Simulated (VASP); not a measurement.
# Fe (P6_3/mmc) in VASP: single point with PBEsol

Aim: the single point of Fe with PBEsol.

Everything below comes from runs of VASP 6.6.1. Logs are shortened: lines on timing, memory, paths and dates and some standing lists are left out, and cuts for length are marked.

### Step 1. The cell of the first run

Symmetry: P6_3/mmc, No. 194, hexagonal system. Conventional cell: a = 2.347 Å, b = 2.347 Å, c = 3.797 Å, α = 90.00°, β = 90.00°, γ = 120.00°. Fe (site symmetry -6m2) has 12 Fe at 2.33 to 2.35 Å within 3.1 Å.

This isn't the form of Fe at room conditions, which is bcc.

### Step 2. Single point, PBEsol, collinear spin, ferromagnetic start

Contents of INCAR:

```
SYSTEM = Fe
PREC = Accurate
ENCUT = 600
EDIFF = 1E-6
ISMEAR = -1
SIGMA = 0.05
LREAL = .False.
LASPH = .True.
NELM = 200
ALGO = Normal
ISIF = 2
LWAVE = .False.
LCHARG = .False.
ISPIN = 2
MAGMOM = 3.5 3.5
LORBIT = 11
LMAXMIX = 4
GGA = PS
NBANDS = 19
GGA_COMPAT = .False.
```

Contents of KPOINTS:

```
Automatic mesh
0
Gamma
  12 12 7
  0 0 0
```

Contents of POSCAR:

```
Fe
1.0
    2.3470000000      0.0000000000      0.0000000000
   -1.1735000000      2.0325600000      0.0000000000
    0.0000000000      0.0000000000      3.7970000000
Fe
2
Direct
    0.3333333333      0.6666666667      0.2500000000
    0.6666666667      0.3333333333      0.7500000000
```

Potentials or basis: VASP PAW PBE potentials, release 64 (Fe).

Launch:

```sh
$ cat potpaw_PBE.64/Fe/POTCAR > POTCAR
$ mpirun -np 1 vasp_std > vasp.out
```

OUTCAR:

```text
SYSTEM = Fe
   PREC = Accurate
   ENCUT = 600
   EDIFF = 1E-6
   ISMEAR = -1
   LREAL = .False.
   LASPH = .True.
   NELM = 200
   ISIF = 2
   ISPIN = 2
   LORBIT = 11
   GGA = PS

 ion  position               nearest neighbor table
   1  0.333  0.667  0.250-   2 2.33   2 2.33   2 2.33   2 2.33   2 2.33   2 2.33
   2  0.667  0.333  0.750-   1 2.33   1 2.33   1 2.33   1 2.33   1 2.33   1 2.33

  LATTYP: Found a hexagonal cell.
 ALAT       =     2.3470000000
 C/A-ratio  =     1.6178099702

  Lattice vectors:

 A1 = (   2.3470000000,   0.0000000000,   0.0000000000)
 A2 = (  -1.1735000000,   2.0325600000,   0.0000000000)
 A3 = (   0.0000000000,   0.0000000000,   3.7970000000)

Analysis of symmetry for initial positions (statically):
=====================================================================
 Subroutine PRICEL returns:
 Original cell was already a primitive cell.

 Routine SETGRP: Setting up the symmetry group for a
 hexagonal supercell.

 Subroutine GETGRP returns: Found 24 space group operations
 (whereof 12 operations were pure point group operations)
 out of a pool of 24 trial point group operations.

The static configuration has the point symmetry D_3d.
 The point group associated with its full space group is D_6h.

Analysis of symmetry for dynamics (positions and initial velocities):
=====================================================================
 Subroutine PRICEL returns:
 Original cell was already a primitive cell.

 Routine SETGRP: Setting up the symmetry group for a
 hexagonal supercell.

 Subroutine GETGRP returns: Found 24 space group operations
 (whereof 12 operations were pure point group operations)
 out of a pool of 24 trial point group operations.

The dynamic configuration has the point symmetry D_3d.
 The point group associated with its full space group is D_6h.

Analysis of structural, dynamic, and magnetic symmetry:
=====================================================================
 Subroutine PRICEL returns:
 Original cell was already a primitive cell.

 Routine SETGRP: Setting up the symmetry group for a
 hexagonal supercell.

 Subroutine GETGRP returns: Found 24 space group operations
 (whereof 12 operations were pure point group operations)
 out of a pool of 24 trial point group operations.

The overall configuration has the point symmetry D_3d.
 The point group associated with its full space group is D_6h.

 Subroutine INISYM returns: Found 24 space group operations
 (whereof 12 operations are pure point group operations),
 and found     1 'primitive' translations

----------------------------------------------------------------------------------------

                                     Primitive cell

  volume of cell :      18.1133

  direct lattice vectors                    reciprocal lattice vectors
     2.347000000  0.000000000  0.000000000     0.426075841  0.245995198  0.000000000
    -1.173500000  2.032560000  0.000000000     0.000000000  0.491990396  0.000000000
     0.000000000  0.000000000  3.797000000     0.000000000  0.000000000  0.263365815

  length of vectors
     2.347000000  2.346998595  3.797000000     0.491990102  0.491990396  0.263365815

  position of ions in fractional coordinates (direct lattice)
     0.333333333  0.666666667  0.250000000
     0.666666667  0.333333333  0.750000000

  ion indices of the primitive-cell ions
   primitive index   ion index
                 1           1
                 2           2

----------------------------------------------------------------------------------------

 KPOINTS: Automatic mesh

Automatic generation of k-mesh.
 Grid dimensions read from file:
 generate k-points for:   12   12    7

 Generating k-lattice:

  Cartesian coordinates                     Fractional coordinates (reciprocal lattice)
     0.035506320  0.020499600  0.000000000     0.083333333  0.000000000  0.000000000
     0.000000000  0.040999200  0.000000000     0.000000000  0.083333333  0.000000000
     0.000000000  0.000000000  0.037623688     0.000000000  0.000000000  0.142857143

  Length of vectors
     0.040999175  0.040999200  0.037623688

  Shift w.r.t. Gamma in fractional coordinates (k-lattice)
     0.000000000  0.000000000  0.000000000

 Subroutine IBZKPT returns following result:
 ===========================================

 Found     76 irreducible k-points:

 Following reciprocal coordinates:
            Coordinates               Weight
  0.000000  0.000000  0.000000      1.000000
  0.083333  0.000000  0.000000      6.000000
  0.166667 -0.000000  0.000000      6.000000
  0.250000 -0.000000  0.000000      6.000000
  0.333333  0.000000  0.000000      6.000000
  0.416667 -0.000000  0.000000      6.000000
[... 16 lines left out ...]
  0.250000 -0.000000  0.142857     12.000000
  0.333333  0.000000  0.142857     12.000000
 [... further k-points ...]
   k-points           NKPTS =     76   k-points in BZ     NKDIM =     76   number of bands    NBANDS=     19
   number of dos      NEDOS =    301   number of ions     NIONS =      2
   total plane-waves  NPLWV =  12000
   dimension x,y,z NGX =    20 NGY =   20 NGZ =   30
   dimension x,y,z NGXF=    40 NGYF=   40 NGZF=   60
   ions per type =               2
   NGX,Y,Z   is equivalent  to a cutoff of  14.17, 14.17, 13.14 a.u.
   NGXF,Y,Z  is equivalent  to a cutoff of  28.33, 28.33, 26.27 a.u.
 SYSTEM =  Fe
   PREC   = accura    normal or accurate (medium, high low for compatibility)
   ISTART =      0    job   : 0-new  1-cont  2-samecut
   ICHARG =      2    charge: 1-file 2-atom 10-const
   ISPIN  =      2    spin polarized calculation?
   LNONCOLLINEAR =      F non collinear calculations
   LSORBIT =      F    spin-orbit coupling
   LASPH  =      T    aspherical Exc in radial PAW
   ENCUT  =  600.0 eV  44.10 Ry    6.64 a.u.   4.69  4.69  7.58*2*pi/ulx,y,z
   NELM   =    200;   NELMIN=  2; NELMDL= -5     # of ELM steps
   EDIFF  = 0.1E-05   stopping-criterion for ELM
   LREAL  =      F    real-space projection
   EDIFFG = 0.1E-04   stopping-criterion for IOM
   NSW    =      0    number of steps for IOM
   IBRION =     -1    ionic relax: 0-MD 1-quasi-New 2-CG
   NFREE  =      0    steps in history (QN), initial steepest desc. (CG)
   ISIF   =      2    stress and relaxation
   ISYM   =      2    0-nonsym 1-usesym 2-fastsym
   POTIM  = 0.5000    time-step for ionic-motion
   TEBEG  =    0.0;   TEEND  =   0.0 temperature during run
   PSTRESS=    0.0 pullay stress
   NELECT =      16.0000    total number of electrons
   NUPDOWN=      -1.0000    fix difference up-down
   EMIN   =  10.00;   EMAX   =-10.00  energy-range for DOS
   EFERMI =   0.00;   METHOD = LEGACY
   ISMEAR =    -1;   SIGMA  =   0.05  broadening in eV -4-tet -1-fermi 0-gaus
   EFERMI_NEDOS =   21; number of points for ismear=-14 and -15
   IALGO  =     38    algorithm
   IMIX   =      4    mixing-type and parameters
     AMIX     =   0.40;   BMIX     =  1.00
     AMIX_MAG =   1.60;   BMIX_MAG =  1.00
  volume/ion in A,a.u.               =       9.06        61.12
  Fermi-wavevector in a.u.,A,eV,Ry     =   1.570782  2.968347 33.570400  2.467355
  Thomas-Fermi vector in A             =   2.672464
   LORBIT       =     11    0 simple, 1 ext, 2 COOP (PROOUT), +10 PAW based schemes
   GGA     = PS    functional components
   LHFCALC =     F    Hartree Fock is set to
   AEXX    =    0.0000 exact exchange contribution
   IVDW    =     0    specifies the selected vdW correction
   LEPSILON=     F    determine dielectric tensor
   LRPA    =     F    only Hartree local field effects (RPA)
 spin polarized calculation
  energy-cutoff  :      600.00
  volume of cell :       18.11
 maximum number of plane-waves:       621
 NGX is ok and might be reduce to    20

 number of electron      16.0000000 magnetization       0.0007020

 number of electron      16.0000000 magnetization      -0.0018566

 Free energy of the ion-electron system (eV)
  ---------------------------------------------------
  ext. energy  EPLUGINS =         0.00000000
  ---------------------------------------------------
  free energy    TOTEN  =       -17.74412217 eV

  energy without entropy =      -17.72811326  energy(sigma->0) =      -17.73611772

 E-fermi :   8.2009     XC(G=0): -14.6562

 val. band max:        8.1771667179   @ k =   0.1667   0.1667   0.0000
 cond. band min:       8.2018050930   @ k =   0.2500   0.0833   0.0000
 fundamental gap:      0.0246383751
 Fermi energy:         8.2008918092

 spin component 1

 k-point     1 :       0.0000    0.0000    0.0000
  band No.  band energies     occupation
      1      -1.4881      1.00000
      2       2.4540      1.00000
      3       6.1803      1.00000
      4       6.2106      1.00000
      5       6.2106      1.00000
      6       6.7306      1.00000
[... 11 lines left out ...]
     18      37.1189      0.00000
     19      37.8621      0.00000

 k-point     2 :       0.0833    0.0000    0.0000
  band No.  band energies     occupation
      1      -1.1996      1.00000
      2       2.6516      1.00000
      3       5.8250      1.00000
      4       6.3864      1.00000
      5       6.4940      1.00000
      6       6.6473      1.00000
[... 11 lines left out ...]
     18      36.7900      0.00000
     19      37.8597      0.00000

 k-point     3 :       0.1667   -0.0000    0.0000
  band No.  band energies     occupation
      1      -0.3774      1.00000
      2       3.1358      1.00000
      3       5.3674      1.00000
      4       5.6979      1.00000
      5       6.3570      1.00000
      6       6.8853      1.00000
[... 434 lines left out ...]
      1       0.9884      1.00000
      2       3.5693      1.00000
      3       4.4838      1.00000
      4       5.1425      1.00000
      5       6.0104      1.00000
      6       6.5955      1.00000
[... 11 lines left out ...]
     18      34.2818      0.00000
     19      37.6503      0.00000

 k-point    24 :       0.3333    0.0000    0.1429
  band No.  band energies     occupation
      1       2.0725      1.00000
      2       3.4004      1.00000
      3       3.9331      1.00000
      4       5.0590      1.00000
      5       6.2371      1.00000
      6       6.3577      1.00000
[... 11 lines left out ...]
     18      33.4782      0.00000
     19      36.0420      0.00000

 [... further k-points ...]

 spin component 2

 k-point     1 :       0.0000    0.0000    0.0000
  band No.  band energies     occupation
      1      -1.4884      1.00000
      2       2.4534      1.00000
      3       6.1794      1.00000
      4       6.2096      1.00000
      5       6.2096      1.00000
      6       6.7296      1.00000
[... 11 lines left out ...]
     18      37.1185      0.00000
     19      37.8617      0.00000

 k-point     2 :       0.0833    0.0000    0.0000
  band No.  band energies     occupation
      1      -1.1998      1.00000
      2       2.6510      1.00000
      3       5.8241      1.00000
      4       6.3854      1.00000
      5       6.4931      1.00000
      6       6.6463      1.00000
[... 11 lines left out ...]
     18      36.7897      0.00000
     19      37.8597      0.00000

 k-point     3 :       0.1667   -0.0000    0.0000
  band No.  band energies     occupation
      1      -0.3776      1.00000
      2       3.1352      1.00000
      3       5.3665      1.00000
      4       5.6974      1.00000
      5       6.3561      1.00000
      6       6.8844      1.00000
[... 434 lines left out ...]
      1       0.9882      1.00000
      2       3.5686      1.00000
      3       4.4833      1.00000
      4       5.1417      1.00000
      5       6.0096      1.00000
      6       6.5947      1.00000
[... 11 lines left out ...]
     18      34.2815      0.00000
     19      37.6500      0.00000

 k-point    24 :       0.3333    0.0000    0.1429
  band No.  band energies     occupation
      1       2.0721      1.00000
      2       3.3997      1.00000
      3       3.9325      1.00000
      4       5.0583      1.00000
      5       6.2363      1.00000
      6       6.3569      1.00000
[... 11 lines left out ...]
     18      33.4779      0.00000
     19      36.0416      0.00000

 [... further k-points ...]

------------------------ aborting loop because EDIFF is reached ----------------------------------------

  FORCE on cell =-STRESS in cart. coord.  units (eV):
  Direction    XX          YY          ZZ          XY          YZ          ZX
  --------------------------------------------------------------------------------------
  -------------------------------------------------------------------------------------
  Total        3.8511494      3.8511432      2.5393383      0.0000000      0.0000000      0.0000000
  in kB      340.6464660    340.6459221    224.6125870      0.0000000      0.0000000      0.0000000
  external PRESSURE =     301.9683250 kB  Pullay stress =       0.0000000 kB

 VOLUME and BASIS-vectors are now :
 -----------------------------------------------------------------------------
  energy-cutoff  :      600.00
  volume of cell :       18.11
      direct lattice vectors                 reciprocal lattice vectors
     2.347000000  0.000000000  0.000000000     0.426075841  0.245995198  0.000000000
    -1.173500000  2.032560000  0.000000000     0.000000000  0.491990396  0.000000000
     0.000000000  0.000000000  3.797000000     0.000000000  0.000000000  0.263365815

 POSITION                                       TOTAL-FORCE (eV/Angst)
 -----------------------------------------------------------------------------------
     -0.00000      1.35504      0.94925        -0.000000     -0.000000      0.000000
      1.17350      0.67752      2.84775         0.000000      0.000000      0.000000
 -----------------------------------------------------------------------------------
    total drift:                                0.000000     -0.000000     -0.000000

  FREE ENERGIE OF THE ION-ELECTRON SYSTEM (eV)
  ---------------------------------------------------
  free  energy   TOTEN  =       -17.7441221738 eV

  energy  without entropy=      -17.7281132574  energy(sigma->0) =      -17.73611772

 total charge

# of ion       s       p       d       tot
------------------------------------------
    1        0.603   0.770   6.480   7.853
    2        0.603   0.770   6.480   7.853
--------------------------------------------------
tot          1.205   1.541  12.960  15.706

 magnetization (x)

# of ion       s       p       d       tot
------------------------------------------
    1        0.000   0.000  -0.000  -0.000
    2        0.000   0.000  -0.000  -0.000
--------------------------------------------------
tot          0.000   0.000  -0.001  -0.001
```

Run time: 51 s. Hardware: 1 thread of Intel Xeon 8481C, shared host; peak memory 0.17 GiB.

Results:

* Free energy: -17.7441 eV
* Pressure: 30.2 GPa
* Band gap on the k mesh: zero (filled and empty bands overlap)
* Net moment: 0.00 μB per cell
* Valence electrons inside the program's atomic spheres: Fe 7.85

Levels at points of the mesh, in eV from the Fermi level:
Spin up:
```tsv
k point	band 6	band 7	band 8	band 9	band 10	band 11
(0.00, 0.00, 0.00)	-1.47	-1.47	-0.90	-0.90	0.21	0.82
(0.50, 0.00, 0.00)	-1.93	-1.38	1.05	1.21	1.28	3.13
```
Spin down:
```tsv
k point	band 5	band 6	band 7	band 8	band 9	band 10	band 11	band 12
(0.00, 0.00, 0.00)	-1.99	-1.47	-1.47	-0.90	-0.90	0.21	0.82	0.82
(0.50, 0.00, 0.00)	-2.23	-1.93	-1.38	1.05	1.21	1.28	3.13	5.59
```

Caveat: the stress differs along the axes, from 22 to 34 GPa; the moments typed at the start vanished in this run; the PAW data sets were made with another functional, which shifts forces and pressure a little.

The gap in the log of VASP goes by the Fermi energy; the results here count the filled bands.